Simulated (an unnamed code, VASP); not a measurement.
## One calculation of Sr, two programs

```
Sr
1.0
     7.03007    0.00000    0.00000
    -3.51503    6.08822    0.00000
     0.00000    0.00000    4.19824
Sr
3
Cartesian
  -3.5150 6.0882 0.0000
  0.0000 4.0588 2.0991
  3.5150 2.0294 2.0991
```

Alike in both runs: task single point; functional PBE; k mesh 7 × 7 × 10; occupations fermi-dirac, width 0.1 eV; no spin polarisation.

```csv
,VASP,unnamed code
version,VASP 6.6.1,unnamed code
potentials or method,"VASP PAW PBE potentials, release 64 (Sr_sv)","plane waves (420 eV) with PAW, scalar-relativistic"
plane-wave cutoff (eV),520,420
valence electrons in the cell,30,30
```

```tsv
	VASP	unnamed code	unnamed code less VASP
pressure (GPa)	-0.7	-0.7	0.00
traceless stress, the component that is largest in VASP (GPa)	0.07	0.07	+0.001
```
